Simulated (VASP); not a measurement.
# Ti (P6/mmm) in VASP: single point with LDA

Aim: the single point of Ti with LDA.

Program: VASP 6.6.1. These are calculated values, not measurements. Logs are shortened: lines on timing, memory, paths and dates and some standing lists are left out, and cuts for length are marked.

## 1. The cell of the first run

The structure is hexagonal, space group P6/mmm (No. 191). The conventional cell has a = 4.451 Å, b = 4.451 Å, c = 2.771 Å, α = 90.00°, β = 90.00°, γ = 120.00°. Ti (site symmetry 6/mmm) has 14 Ti at 2.77 to 2.92 Å within 3.7 Å. Ti (site symmetry -6m2) has 11 Ti at 2.57 to 2.92 Å within 3.4 Å.

This isn't the form of Ti at room conditions, which is hcp.

## 2. Single point, LDA

INCAR reads:

```
SYSTEM = Ti
ALGO = All
EDIFF = 1E-6
ENCUT = 550
GGA = CA
GGA_COMPAT = .False.
ISEARCH = 1
ISIF = 2
ISMEAR = 0
KPAR = 4
LASPH = .True.
LCHARG = .False.
LREAL = .False.
LWAVE = .False.
NBANDS = 25
NELM = 300
PREC = Accurate
SIGMA = 0.1
```

KPOINTS reads:

```
k-points
0
Gamma
  12 12 14
  0 0 0
```

POSCAR reads:

```
Ti
1.0
    4.4512579591      0.0000000000      0.0000000000
   -2.2256289796      3.8549024714      0.0000000000
    0.0000000000      0.0000000000      2.7710160813
Ti
3
Direct
    0.0000000000      0.0000000000      0.0000000000
    0.3333333333      0.6666666667      0.5000000000
    0.6666666667      0.3333333333      0.5000000000
```

Potentials or basis: VASP PAW LDA potentials, release 64 (Ti_sv).

On the command line:

```bash
$ cat potpaw_LDA.64/Ti_sv/POTCAR > POTCAR
$ mpirun -np 4 vasp_std > vasp.out
```

OUTCAR:

```text
SYSTEM = Ti
   EDIFF = 1E-6
   ENCUT = 550
   GGA = CA
   ISIF = 2
   ISMEAR = 0
   LASPH = .True.
   LREAL = .False.
   NELM = 300
   PREC = Accurate

 ion  position               nearest neighbor table
   1  0.000  0.000  0.000-   2 2.92   3 2.92   2 2.92   3 2.92   3 2.92   3 2.92   2 2.92   2 2.92
                             3 2.92   3 2.92   2 2.92   2 2.92
   2  0.333  0.667  0.500-   3 2.57   3 2.57   3 2.57   1 2.92   1 2.92   1 2.92   1 2.92   1 2.92
                             1 2.92
   3  0.667  0.333  0.500-   2 2.57   2 2.57   2 2.57   1 2.92   1 2.92   1 2.92   1 2.92   1 2.92
                             1 2.92

  LATTYP: Found a hexagonal cell.
 ALAT       =     4.4512579591
 C/A-ratio  =     0.6225242632

  Lattice vectors:

 A1 = (   4.4512579591,   0.0000000000,   0.0000000000)
 A2 = (  -2.2256289796,   3.8549024714,   0.0000000000)
 A3 = (   0.0000000000,   0.0000000000,   2.7710160813)

Analysis of symmetry for initial positions (statically):
=====================================================================
 Subroutine PRICEL returns:
 Original cell was already a primitive cell.

 Routine SETGRP: Setting up the symmetry group for a
 hexagonal supercell.

 Subroutine GETGRP returns: Found 24 space group operations
 (whereof 24 operations were pure point group operations)
 out of a pool of 24 trial point group operations.

The static configuration has the point symmetry D_6h.

Analysis of symmetry for dynamics (positions and initial velocities):
=====================================================================
 Subroutine PRICEL returns:
 Original cell was already a primitive cell.

 Routine SETGRP: Setting up the symmetry group for a
 hexagonal supercell.

 Subroutine GETGRP returns: Found 24 space group operations
 (whereof 24 operations were pure point group operations)
 out of a pool of 24 trial point group operations.

The dynamic configuration has the point symmetry D_6h.

 Subroutine INISYM returns: Found 24 space group operations
 (whereof 24 operations are pure point group operations),
 and found     1 'primitive' translations

----------------------------------------------------------------------------------------

                                     Primitive cell

  volume of cell :      47.5483

  direct lattice vectors                    reciprocal lattice vectors
     4.451257959  0.000000000  0.000000000     0.224655594  0.129704968  0.000000000
    -2.225628980  3.854902471  0.000000000     0.000000000  0.259409935  0.000000000
[... 82 lines left out ...]
   LNONCOLLINEAR =      F non collinear calculations
   LSORBIT =      F    spin-orbit coupling
   LASPH  =      T    aspherical Exc in radial PAW
   ENCUT  =  550.0 eV  40.42 Ry    6.36 a.u.   8.51  8.51  5.30*2*pi/ulx,y,z
   NELM   =    300;   NELMIN=  2; NELMDL= -5     # of ELM steps
   EDIFF  = 0.1E-05   stopping-criterion for ELM
   LREAL  =      F    real-space projection
   EDIFFG = 0.1E-04   stopping-criterion for IOM
   NSW    =      0    number of steps for IOM
   IBRION =     -1    ionic relax: 0-MD 1-quasi-New 2-CG
   NFREE  =      0    steps in history (QN), initial steepest desc. (CG)
   ISIF   =      2    stress and relaxation
   ISYM   =      2    0-nonsym 1-usesym 2-fastsym
   POTIM  = 0.5000    time-step for ionic-motion
   TEBEG  =    0.0;   TEEND  =   0.0 temperature during run
   PSTRESS=    0.0 pullay stress
   NELECT =      36.0000    total number of electrons
   NUPDOWN=      -1.0000    fix difference up-down
   EMIN   =  10.00;   EMAX   =-10.00  energy-range for DOS
   EFERMI =   0.00;   METHOD = LEGACY
   ISMEAR =     0;   SIGMA  =   0.10  broadening in eV -4-tet -1-fermi 0-gaus
   EFERMI_NEDOS =   21; number of points for ismear=-14 and -15
   IALGO  =     58    algorithm
   IMIX   =      4    mixing-type and parameters
     AMIX     =   0.40;   BMIX     =  1.00
     AMIX_MAG =   1.60;   BMIX_MAG =  1.00
  volume/ion in A,a.u.               =      15.85       106.96
  Fermi-wavevector in a.u.,A,eV,Ry     =   1.492098  2.819656 30.291406  2.226356
  Thomas-Fermi vector in A             =   2.604669
   LORBIT       =      0    0 simple, 1 ext, 2 COOP (PROOUT), +10 PAW based schemes
   GGA     = CA    functional components
   LHFCALC =     F    Hartree Fock is set to
   AEXX    =    0.0000 exact exchange contribution
   IVDW    =     0    specifies the selected vdW correction
   LEPSILON=     F    determine dielectric tensor
   LRPA    =     F    only Hartree local field effects (RPA)
 non-spin polarized calculation
 Gauss-broadening in eV      SIGMA  =   0.10
  energy-cutoff  :      550.00
  volume of cell :       47.55
 maximum number of plane-waves:      1420
 NGX is ok and might be reduce to    36

 number of electron      36.0000005 magnetization

 Free energy of the ion-electron system (eV)
  ---------------------------------------------------
  ext. energy  EPLUGINS =         0.00000000
  ---------------------------------------------------
  free energy    TOTEN  =       -25.72511044 eV

  energy without entropy =      -25.71050159  energy(sigma->0) =      -25.71780601

 E-fermi :   8.9777     XC(G=0): -12.2293

 val. band max:        8.9728893268   @ k =   0.2500   0.2500   0.3571
 cond. band min:       8.9802292351   @ k =   0.0000   0.0000   0.0000
 fundamental gap:      0.0073399082
 Fermi energy:         8.9777381912

 k-point     1 :       0.0000    0.0000    0.0000
  band No.  band energies     occupation
      1     -47.0796      2.00000
      2     -46.8117      2.00000
      3     -46.5910      2.00000
      4     -23.8098      2.00000
      5     -23.8098      2.00000
      6     -23.7513      2.00000
[... 661 lines left out ...]
     24      11.2118      0.00000
     25      11.8060      0.00000

 [... further k-points ...]
[... 5 lines left out ...]
  --------------------------------------------------------------------------------------
  -------------------------------------------------------------------------------------
  Total       -0.0357081     -0.0357081     -0.0371872      0.0000000      0.0000000     -0.0000000
  in kB       -1.2032123     -1.2032123     -1.2530508      0.0000000      0.0000000     -0.0000000
  external PRESSURE =      -1.2198252 kB  Pullay stress =       0.0000000 kB

 VOLUME and BASIS-vectors are now :
 -----------------------------------------------------------------------------
  energy-cutoff  :      550.00
  volume of cell :       47.55
      direct lattice vectors                 reciprocal lattice vectors
     4.451257959  0.000000000  0.000000000     0.224655594  0.129704968  0.000000000
    -2.225628980  3.854902471  0.000000000     0.000000000  0.259409935  0.000000000
     0.000000000  0.000000000  2.771016081     0.000000000  0.000000000  0.360878454

 POSITION                                       TOTAL-FORCE (eV/Angst)
 -----------------------------------------------------------------------------------
      0.00000      0.00000      0.00000         0.000000      0.000000      0.000000
     -0.00000      2.56993      1.38551         0.000000      0.000000     -0.000000
      2.22563      1.28497      1.38551        -0.000000      0.000000      0.000000
 -----------------------------------------------------------------------------------
    total drift:                                0.000000      0.000000     -0.000000

  FREE ENERGIE OF THE ION-ELECTRON SYSTEM (eV)
  ---------------------------------------------------
  free  energy   TOTEN  =       -25.7251104380 eV

  energy  without entropy=      -25.7105051269  energy(sigma->0) =      -25.71780778
```

OSZICAR:

```text
N       E                     dE             d eps       ncg     rms           ort
DAV:   1     0.436790303752E+03    0.43679E+03   -0.20127E+04  3800   0.200E+03
DAV:   2     0.206714178255E+02   -0.41612E+03   -0.40935E+03  3800   0.530E+02
DAV:   3    -0.251345511329E+02   -0.45806E+02   -0.44672E+02  3800   0.149E+02
DAV:   4    -0.284909455750E+02   -0.33564E+01   -0.33343E+01  3800   0.379E+01
DAV:   5    -0.286286511363E+02   -0.13771E+00   -0.13765E+00  3800   0.640E+00
SDA:   6    -0.218006551550E+02    0.68280E+01   -0.13765E+00  3800   0.243E+02   0.000E+00
CGA:   7    -0.248700306474E+02   -0.30694E+01   -0.30602E+01  3800   0.250E+01   0.770E-02
CGA:   8    -0.255515922982E+02   -0.68156E+00   -0.68402E+00  3800   0.475E+00  -0.298E-01
CGA:   9    -0.256507261975E+02   -0.99134E-01   -0.99158E-01  3800   0.199E+00  -0.144E-02
CGA:  10    -0.257064775380E+02   -0.55751E-01   -0.55751E-01  3800   0.591E-01  -0.640E-04
CGA:  11    -0.257167894004E+02   -0.10312E-01   -0.10282E-01  3800   0.345E-01  -0.189E-03
CGA:  12    -0.257212850009E+02   -0.44956E-02   -0.44937E-02  3800   0.942E-02   0.666E-05
[... 15 lines left out ...]
CGA:  28    -0.257251098314E+02   -0.11946E-05   -0.11944E-05  3800   0.246E-05  -0.206E-08
CGA:  29    -0.257251104380E+02   -0.60652E-06   -0.60630E-06  3800   0.336E-05   0.204E-08
   1 F= -.25725110E+02 E0= -.25717808E+02  d E =-.146053E-01
```

stdout:

```text
POSCAR found type information on POSCAR Ti
 POSCAR found :  1 types and       3 ions
 scaLAPACK will be used
 LDA part: xc-table for (Slater(with rela. corr.)+CA(PZ))
 , standard interpolation
 POSCAR, INCAR and KPOINTS ok, starting setup
 FFT: planning ... GRIDC
[... 45 lines left out ...]
 gam= 1.086 trial= 0.472  step=  0.3061 mean=  0.4721
 gam= 0.532 g(H,U,f)=  0.258E-05 0.804E-06 0.969E-07 ort(H,U,f) = 0.939E-06-0.837E-06-0.101E-06
 gam= 0.532 trial= 0.455  step=  0.6869 mean=  0.4555
 gam= 0.707 g(H,U,f)=  0.206E-05 0.367E-06 0.289E-07 ort(H,U,f) = 0.167E-06-0.157E-06-0.121E-07
 gam= 0.707 trial= 0.479  step=  0.4936 mean=  0.4786
 gam= 1.366 g(H,U,f)=  0.181E-05 0.141E-05 0.139E-06 ort(H,U,f) = 0.482E-06-0.446E-06-0.341E-07
 gam= 1.366 trial= 0.480  step=  0.3797 mean=  0.4801
 final diagonalization occupied
```

Run time: 2.1 min. Hardware: 4 MPI ranks of Intel Xeon Platinum 8259CL at 2.50GHz (Skylake/Cascade Lake), shared host; peak memory 0.41 GiB.

Results:

```yaml
Free_energy: -25.7251 eV
Pressure: -0.1 GPa
Band_gap_on_the_k_mesh: zero (bands 18 and 19 overlap by 0.39 eV)
```

Levels at points of the mesh, in eV from the Fermi level:
```csv
k point,band 14,band 15,band 16,band 17,band 18,band 19,band 20,band 21,band 22,band 23
"(0.00, 0.00, 0.00)",-2.18,-0.70,-0.70,-0.58,-0.58,0.00,0.72,1.36,1.36,1.89
"(0.50, 0.00, 0.00)",-3.50,-2.81,-0.50,-0.49,-0.41,0.02,0.58,1.01,1.51,2.01
"(0.00, 0.00, 0.50)",-2.35,-2.18,-1.80,-1.80,-1.66,1.13,1.13,1.34,1.34,3.20
"(0.50, 0.00, 0.50)",-2.22,-1.88,-1.32,-0.71,-0.65,0.31,0.83,1.14,1.19,2.41
```
